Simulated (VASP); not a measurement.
# ScAsS (P-6m2) in VASP: a series of runs

Runs on ScAsS. Level: PBE. Tasks: single point, relaxation of cell and atoms.

Program: VASP 6.6.1. These are calculated values, not measurements. Logs are shortened: lines on timing, memory, paths and dates and some standing lists are left out, and cuts for length are marked.

## 1. The cell of the first run

The structure is hexagonal, space group P-6m2 (No. 187). The conventional cell has a = 4.471 Å, b = 4.471 Å, c = 3.270 Å, α = 90.00°, β = 90.00°, γ = 120.00°. Sc (site symmetry -6m2) has 6 S at 3.06 Å and 6 As at 3.06 Å and 2 Sc at 3.27 Å within 4.0 Å. As (site symmetry -6m2) has 3 S at 2.58 Å and 6 Sc at 3.06 Å and 2 As at 3.27 Å within 3.4 Å. S (site symmetry -6m2) has 3 As at 2.58 Å and 6 Sc at 3.06 Å and 2 S at 3.27 Å within 3.4 Å.

The cell was generated, and may not be a known phase.

## 2. Single point, PBE, collinear spin

INCAR reads:

```
SYSTEM = ScAsS
  PREC = Accurate
  ENCUT = 500
  EDIFF = 1E-6
  ISMEAR = 0
  SIGMA = 0.1
  LREAL = .False.
  LASPH = .True.
  NELM = 200
  ALGO = Normal
  ISIF = 2
  LWAVE = .False.
  LCHARG = .True.
  ISPIN = 2
  MAGMOM = 1 0 0
  LORBIT = 11
  LMAXMIX = 4
  GGA = PE
  LELF = .True.
  LVHAR = .True.
  NBANDS = 22
  GGA_COMPAT = .False.
```

KPOINTS reads:

```
regular mesh
0
Gamma
  6 6 6
  0 0 0
```

POSCAR reads:

```
ScAsS
1.0
    4.4710430595      0.0000000000      0.0000000000
   -2.2355215298      3.8720368710      0.0000000000
    0.0000000000      0.0000000000      3.2700601703
Sc As S
1 1 1
Direct
    0.6666666667      0.3333333333      0.0000000000
    0.0000000000      0.0000000000      0.5000000000
    0.3333333333      0.6666666667      0.5000000000
```

Potentials or basis: VASP PAW PBE potentials, release 64 (Sc_sv, As, S).

Started as:

```sh
$ cat potpaw_PBE.64/Sc_sv/POTCAR potpaw_PBE.64/As/POTCAR potpaw_PBE.64/S/POTCAR > POTCAR
$ mpirun -np 1 vasp_std > vasp.out
```

OUTCAR:

```text
SYSTEM = ScAsS
   PREC = Accurate
   ENCUT = 500
   EDIFF = 1E-6
   ISMEAR = 0
   LREAL = .False.
   LASPH = .True.
   NELM = 200
   ISIF = 2
   ISPIN = 2
   LORBIT = 11
   GGA = PE

 ion  position               nearest neighbor table
   1  0.667  0.333  0.000-   3 3.06   3 3.06   2 3.06   2 3.06   3 3.06   3 3.06   2 3.06   2 3.06
                             2 3.06   2 3.06   3 3.06   3 3.06
   2  0.000  0.000  0.500-   3 2.58   3 2.58   3 2.58   1 3.06   1 3.06   1 3.06   1 3.06   1 3.06
                             1 3.06
   3  0.333  0.667  0.500-   2 2.58   2 2.58   2 2.58   1 3.06   1 3.06   1 3.06   1 3.06   1 3.06
                             1 3.06

  LATTYP: Found a hexagonal cell.
 ALAT       =     4.4710430595
 C/A-ratio  =     0.7313864185

  Lattice vectors:

 A1 = (   4.4710430595,   0.0000000000,   0.0000000000)
 A2 = (  -2.2355215298,   3.8720368710,   0.0000000000)
 A3 = (   0.0000000000,   0.0000000000,   3.2700601703)

Analysis of symmetry for initial positions (statically):
=====================================================================
 Subroutine PRICEL returns:
 Original cell was already a primitive cell.

 Routine SETGRP: Setting up the symmetry group for a
 hexagonal supercell.

 Subroutine GETGRP returns: Found 12 space group operations
 (whereof 12 operations were pure point group operations)
 out of a pool of 24 trial point group operations.

The static configuration has the point symmetry D_3h.

Analysis of symmetry for dynamics (positions and initial velocities):
=====================================================================
 Subroutine PRICEL returns:
 Original cell was already a primitive cell.

 Routine SETGRP: Setting up the symmetry group for a
 hexagonal supercell.

 Subroutine GETGRP returns: Found 12 space group operations
 (whereof 12 operations were pure point group operations)
 out of a pool of 24 trial point group operations.

The dynamic configuration has the point symmetry D_3h.

Analysis of structural, dynamic, and magnetic symmetry:
=====================================================================
 Subroutine PRICEL returns:
 Original cell was already a primitive cell.

 Routine SETGRP: Setting up the symmetry group for a
 hexagonal supercell.

 Subroutine GETGRP returns: Found 12 space group operations
 (whereof 12 operations were pure point group operations)
 out of a pool of 24 trial point group operations.

The overall configuration has the point symmetry D_3h.

 Subroutine INISYM returns: Found 12 space group operations
 (whereof 12 operations are pure point group operations),
 and found     1 'primitive' translations

----------------------------------------------------------------------------------------
[... 126 lines left out ...]
 spin polarized calculation
 Gauss-broadening in eV      SIGMA  =   0.10
  energy-cutoff  :      500.00
  volume of cell :       56.61
 maximum number of plane-waves:      1476
 NGX is ok and might be reduce to    36

 number of electron      21.9999999 magnetization      -0.0001374

 number of electron      21.9999999 magnetization       0.0000206

 Free energy of the ion-electron system (eV)
  ---------------------------------------------------
  ext. energy  EPLUGINS =         0.00000000
  ---------------------------------------------------
  free energy    TOTEN  =       -16.31036487 eV

  energy without entropy =      -16.30106667  energy(sigma->0) =      -16.30571577

 E-fermi :   6.4997     XC(G=0): -10.6150

 val. band max:        6.4590014466   @ k =   0.3333   0.0000   0.3333
 cond. band min:       6.5267166467   @ k =   0.5000   0.0000   0.0000
 fundamental gap:      0.0677152002
 Fermi energy:         6.4997208626

 spin component 1

 k-point     1 :       0.0000    0.0000    0.0000
  band No.  band energies     occupation
      1     -43.8728      1.00000
      2     -22.4769      1.00000
      3     -22.4769      1.00000
      4     -22.4103      1.00000
      5      -8.7477      1.00000
      6      -2.7281      1.00000
[... 589 lines left out ...]
     21      15.7859      0.00000
     22      17.4207      0.00000

 [... further k-points ...]

 spin component 2

 k-point     1 :       0.0000    0.0000    0.0000
  band No.  band energies     occupation
      1     -43.8728      1.00000
      2     -22.4769      1.00000
      3     -22.4769      1.00000
      4     -22.4102      1.00000
      5      -8.7477      1.00000
      6      -2.7281      1.00000
[... 589 lines left out ...]
     21      15.7859      0.00000
     22      17.4207      0.00000

 [... further k-points ...]

------------------------ aborting loop because EDIFF is reached ----------------------------------------

  FORCE on cell =-STRESS in cart. coord.  units (eV):
  Direction    XX          YY          ZZ          XY          YZ          ZX
  --------------------------------------------------------------------------------------
  -------------------------------------------------------------------------------------
  Total        0.0336706      0.0336706     -0.0468825     -0.0000000     -0.0000000      0.0000000
  in kB        0.9529224      0.9529224     -1.3268352     -0.0000000     -0.0000000      0.0000000
  external PRESSURE =       0.1930032 kB  Pullay stress =       0.0000000 kB

 VOLUME and BASIS-vectors are now :
 -----------------------------------------------------------------------------
  energy-cutoff  :      500.00
  volume of cell :       56.61
      direct lattice vectors                 reciprocal lattice vectors
     4.471043060  0.000000000  0.000000000     0.223661456  0.129131002  0.000000000
    -2.235521530  3.872036871  0.000000000     0.000000000  0.258262004  0.000000000
     0.000000000  0.000000000  3.270060170     0.000000000  0.000000000  0.305804771

 POSITION                                       TOTAL-FORCE (eV/Angst)
 -----------------------------------------------------------------------------------
      2.23552      1.29068      0.00000        -0.000000      0.000000      0.000000
      0.00000      0.00000      1.63503        -0.000000      0.000000      0.000000
     -0.00000      2.58136      1.63503         0.000000      0.000000      0.000000
 -----------------------------------------------------------------------------------
    total drift:                               -0.000000      0.000000      0.000000

  FREE ENERGIE OF THE ION-ELECTRON SYSTEM (eV)
  ---------------------------------------------------
  free  energy   TOTEN  =       -16.3103648736 eV

  energy  without entropy=      -16.3010666670  energy(sigma->0) =      -16.30571577

 total charge

# of ion       s       p       d       tot
------------------------------------------
    1        2.150   6.073   1.033   9.256
    2        1.312   1.352   0.058   2.723
    3        1.400   2.222   0.000   3.622
--------------------------------------------------
tot          4.862   9.647   1.091  15.601

 magnetization (x)

# of ion       s       p       d       tot
------------------------------------------
    1        0.000   0.000   0.000   0.000
    2       -0.000  -0.000   0.000  -0.000
    3        0.000   0.000   0.000   0.000
--------------------------------------------------
tot          0.000   0.000   0.000   0.000
```

OSZICAR:

```text
N       E                     dE             d eps       ncg     rms          rms(c)
DAV:   1     0.193917792476E+03    0.19392E+03   -0.99474E+03  2472   0.918E+02
DAV:   2    -0.480083750185E+01   -0.19872E+03   -0.19186E+03  2488   0.297E+02
DAV:   3    -0.177004924859E+02   -0.12900E+02   -0.12364E+02  3444   0.758E+01
DAV:   4    -0.181030711488E+02   -0.40258E+00   -0.40162E+00  3170   0.129E+01
DAV:   5    -0.181125923574E+02   -0.95212E-02   -0.95192E-02  3384   0.211E+00    0.138E+01
DAV:   6    -0.163625783109E+02    0.17500E+01   -0.55465E+00  3386   0.195E+01    0.585E+00
DAV:   7    -0.163423882127E+02    0.20190E-01   -0.67671E-01  3576   0.628E+00    0.402E+00
DAV:   8    -0.163378727846E+02    0.45154E-02   -0.36770E-01  3632   0.458E+00    0.139E+00
DAV:   9    -0.163102490055E+02    0.27624E-01   -0.10565E-01  3494   0.244E+00    0.294E-01
DAV:  10    -0.163103966245E+02   -0.14762E-03   -0.30112E-03  3568   0.394E-01    0.142E-01
DAV:  11    -0.163103703255E+02    0.26299E-04   -0.16764E-04  3706   0.104E-01    0.895E-02
DAV:  12    -0.163103743436E+02   -0.40181E-05   -0.53453E-05  3640   0.679E-02    0.325E-02
DAV:  13    -0.163103668216E+02    0.75220E-05   -0.10128E-04  3408   0.768E-02    0.113E-02
DAV:  14    -0.163103651341E+02    0.16875E-05   -0.10059E-05  3402   0.255E-02    0.203E-03
DAV:  15    -0.163103648736E+02    0.26047E-06   -0.34668E-07  1640   0.534E-03
   1 F= -.16310365E+02 E0= -.16305716E+02  d E =-.929821E-02  mag=     0.0000
```

It took 66 s on 1 thread of Intel Xeon 8481C, shared host; peak memory 0.23 GiB.

What came out:

```
Free energy                                           : -16.3104 eV
Pressure                                              : 0.0 GPa
Band gap on the k mesh                                : zero (filled and empty bands overlap)
Net moment                                            : 0.00 μB per cell
Valence electrons inside the program's atomic spheres : Sc 9.26; As 2.72; S 3.62
```

Levels at points of the mesh, in eV from the Fermi level:
Spin up:
```tsv
k point	band 8	band 9	band 10	band 11	band 12	band 13	band 14	band 15
(0.00, 0.00, 0.00)	-5.57	-1.92	-1.28	-1.28	-0.86	1.81	1.81	2.49
(0.50, 0.00, 0.00)	-4.86	-1.75	0.03	0.04	0.89	0.97	1.67	1.76
(0.00, 0.00, 0.50)	-4.49	-4.49	-2.08	-2.08	-1.60	0.33	0.33	3.03
(0.50, 0.00, 0.50)	-5.37	-4.29	-3.34	0.77	1.45	1.49	1.51	2.62
```
Spin down:
| k point | band 7 | band 8 | band 9 | band 10 | band 11 | band 12 | band 13 | band 14 | band 15 | band 16 |
| --- | --- | --- | --- | --- | --- | --- | --- | --- | --- | --- |
| (0.00, 0.00, 0.00) | -5.57 | -5.57 | -1.92 | -1.28 | -1.28 | -0.86 | 1.81 | 1.81 | 2.49 | 2.49 |
| (0.50, 0.00, 0.00) | -6.06 | -4.86 | -1.75 | 0.03 | 0.04 | 0.89 | 0.97 | 1.67 | 1.76 | 3.49 |
| (0.00, 0.00, 0.50) | -6.85 | -4.49 | -4.49 | -2.08 | -2.08 | -1.60 | 0.33 | 0.33 | 3.03 | 4.41 |
| (0.50, 0.00, 0.50) | -5.72 | -5.37 | -4.29 | -3.34 | 0.77 | 1.45 | 1.49 | 1.51 | 2.62 | 2.98 |

## 3. Relaxation of cell and atoms, PBE

This run uses another cell than the first one, of 18.83 Å³/atom.

INCAR reads:

```
  PREC = Accurate
  ENCUT = 500
  EDIFF = 1E-7
  ISMEAR = 0
  SIGMA = 0.1
  LREAL = False
  LASPH = True
  NELM = 120
  ALGO = Normal
  ISIF = 3
  LWAVE = False
  LCHARG = False
  GGA = PE
  IBRION = 2
  NSW = 90
  EDIFFG = -0.04
  GGA_COMPAT = False
  NELMIN = 4
```

KPOINTS reads:

```
regular mesh
0
Gamma
  6 6 6
```

POSCAR reads:

```
ScAsS
1.0
    4.4870992750      0.0000000000      0.0000000000
   -2.2435496375      3.8859419614      0.0000000000
    0.0000000000      0.0000000000      3.2391744493
Sc As S
1 1 1
Direct
    0.6666666667      0.3333333333      0.0000000000
    0.0000000000      0.0000000000      0.5000000000
    0.3333333333      0.6666666667      0.5000000000
```

Potentials or basis: VASP PAW PBE potentials, release 64 (Sc_sv, As, S).

Started as:

```sh
$ cat potpaw_PBE.64/Sc_sv/POTCAR potpaw_PBE.64/As/POTCAR potpaw_PBE.64/S/POTCAR > POTCAR
$ mpirun -np 1 vasp_std > vasp.out
```

Wall time 15 s (1 thread of Intel Xeon 8481C, shared host); peak memory 0.19 GiB.

Results (log left out):

* Free energy: -16.3103 eV
* Energy gained by relaxing: 0.9 meV/atom
* Ionic steps: 2
* Pressure after relaxing: 0.2 GPa
* Band gap on the k mesh: zero (bands 11 and 12 overlap by 2.48 eV)

The path:
| step | energy change (eV) | largest force (eV/Å) | pressure (GPa) | volume (Å³) |
| --- | --- | --- | --- | --- |
| 1 | 0.0000 | 0.0000 | 0.00 | 56.48 |
| 2 | -0.0028 | 0.0000 | 0.19 | 56.48 |

Final structure:
```
Sc As S
1.0
     4.46949    0.00000    0.00000
    -2.23474    3.87069    0.00000
     0.00000    0.00000    3.26470
Sc As S
1 1 1
Direct
  0.66667 0.33333 0.00000
  0.00000 0.00000 0.50000
  0.33333 0.66667 0.50000
```

Levels at points of the mesh, in eV from the Fermi level:
| k point | band 9 | band 10 | band 11 | band 12 | band 13 | band 14 |
| --- | --- | --- | --- | --- | --- | --- |
| (0.00, 0.00, 0.00) | -1.91 | -1.28 | -1.28 | -0.86 | 1.82 | 1.82 |
| (0.50, 0.00, 0.00) | -1.74 | 0.02 | 0.03 | 0.89 | 0.99 | 1.68 |
| (0.00, 0.00, 0.50) | -4.50 | -2.08 | -2.08 | -1.61 | 0.33 | 0.33 |
| (0.50, 0.00, 0.50) | -4.30 | -3.33 | 0.78 | 1.45 | 1.50 | 1.52 |

## 4. Relaxation of cell and atoms, PBE

This run uses another cell than the first one, of 23.03 Å³/atom.

INCAR reads:

```
SYSTEM = ScAsS
PREC = Accurate
ENCUT = 500
EDIFF = 1E-7
ISMEAR = 0
SIGMA = 0.1
LREAL = .FALSE.
LASPH = .TRUE.
NELM = 120
ALGO = Normal
ISIF = 3
LWAVE = .FALSE.
LCHARG = .FALSE.
GGA = PE
IBRION = 2
NSW = 90
EDIFFG = -0.04
GGA_COMPAT = .FALSE.
NELMIN = 4
```

KPOINTS reads:

```
Automatic mesh
0
G
  6 6 4
  0 0 0
```

POSCAR reads:

```
ScAsS
1.0
    4.3034296100      0.0000000000      0.0000000000
   -2.1517148100      3.7268793700      0.0000000000
    0.0000000000      0.0000000000      4.3077906600
Sc As S
1 1 1
Direct
    0.6666666700      0.3333333300      0.0000000000
    0.0000000000      0.0000000000      0.5000000000
    0.3333333300      0.6666666700      0.5000000000
```

Started as:

```sh
$ cat potpaw_PBE.64/Sc_sv/POTCAR potpaw_PBE.64/As/POTCAR potpaw_PBE.64/S/POTCAR > POTCAR
$ mpirun -np 1 vasp_std > vasp.out
```

Run time: 2.3 min. Hardware: 1 thread of Intel Xeon 8481C, shared host; peak memory 0.2 GiB.

It converged, with:

| Item | Value |
| --- | --- |
| Free energy | -16.3673 eV |
| Relaxed volume | 18.84 Å³/atom |
| Relaxed cell | a = 4.487 Å, b = 4.487 Å, c = 3.241 Å, α = 90.00°, β = 90.00°, γ = 120.00° |
| Space group after relaxing (to 0.1 Å) | P-6m2 (No. 187) |
| Energy gained by relaxing | 419.4 meV/atom |
| Ionic steps | 10 |
| Pressure after relaxing | -0.1 GPa |
| Band gap on the k mesh | zero (bands 11 and 12 overlap by 2.38 eV) |

Stress tensor (GPa, compression positive):
```
-0.02  0.00  0.00
 0.00 -0.02  0.00
 0.00  0.00 -0.23
```

The path:
| step | energy change (eV) | largest force (eV/Å) | pressure (GPa) | volume (Å³) |
| --- | --- | --- | --- | --- |
| 1 | 0.0000 | 0.0000 | -4.94 | 69.09 |
| 2 | -0.8376 | 0.0000 | -2.74 | 61.81 |
| 3 | -1.0752 | 0.0000 | -0.65 | 58.48 |
| 4 | -1.1250 | 0.0000 | 7.79 | 51.60 |
| 5 | -1.1903 | 0.0000 | 2.11 | 55.64 |
| 6 | -1.2169 | 0.0000 | 4.55 | 53.63 |
| 7 | -1.2189 | 0.0000 | 4.07 | 54.01 |
| 8 | -1.2226 | 0.0000 | -1.92 | 57.59 |
| 9 | -1.2556 | 0.0000 | 0.73 | 55.81 |
| 10 | -1.2583 | 0.0000 | -0.09 | 56.51 |

Final structure:
```
Sc As S
1.0
     4.48738    0.00000    0.00000
    -2.24369    3.88618    0.00000
     0.00000    0.00000    3.24065
Sc As S
1 1 1
Direct
  0.66667 0.33333 0.00000
  0.00000 0.00000 0.50000
  0.33333 0.66667 0.50000
```

Levels at points of the mesh, in eV from the Fermi level:
| k point | band 7 | band 8 | band 9 | band 10 | band 11 | band 12 | band 13 | band 14 | band 15 |
| --- | --- | --- | --- | --- | --- | --- | --- | --- | --- |
| (0.00, 0.00, 0.00) | -5.48 | -5.48 | -1.66 | -1.24 | -1.24 | -0.84 | 1.90 | 1.90 | 2.57 |
| (0.50, 0.00, 0.00) | -5.96 | -4.80 | -1.50 | 0.03 | 0.04 | 0.91 | 1.17 | 1.77 | 1.80 |
| (0.00, 0.00, 0.50) | -6.75 | -4.35 | -4.35 | -2.02 | -2.02 | -1.58 | 0.39 | 0.39 | 3.12 |
| (0.50, 0.00, 0.50) | -5.58 | -5.28 | -4.24 | -3.22 | 0.80 | 1.49 | 1.54 | 1.56 | 2.67 |

Caveat: the k points lie up to 0.48 Å⁻¹ apart in the final cell, too coarse for converged energies and pressures of a metal; the volume moved by over 15 % at a fixed basis, so the end points are rough.

## 5. Summary

| task | spin | cell | k mesh | gap on the mesh (eV) | pressure (GPa) | relaxed volume (Å³/atom) |
| --- | --- | --- | --- | --- | --- | --- |
| single point | collinear | a = 4.471, b = 4.471, c = 3.270 Å, angles 90.0, 90.0, 120.0°, 3 atoms | 6 × 6 × 6 | none | 0.0 | - |
| relaxation of cell and atoms | off | relaxed from a = 4.487, b = 4.487, c = 3.239 Å, angles 90.0, 90.0, 120.0°, 3 atoms | 6 × 6 × 6 | none | 0.2 | 18.83 |
| relaxation of cell and atoms | off | relaxed from a = 4.303, b = 4.303, c = 4.308 Å, angles 90.0, 90.0, 120.0°, 3 atoms | 6 × 6 × 4 | none | -0.1 | 18.84 |

Alike in all rows: level PBE; potentials or basis VASP PAW PBE potentials, release 64 (Sc_sv, As, S); cutoff (eV) 500; smearing gaussian 0.1 eV.

Caveats: some runs use coarse meshes; the volume moved by over 15 % at a fixed basis, so the end points are rough (at least some runs).

Total energies depend on the potentials used, so only differences within one code and one set of settings carry meaning.

The gap in the log of VASP goes by the Fermi energy; the results here count the filled bands.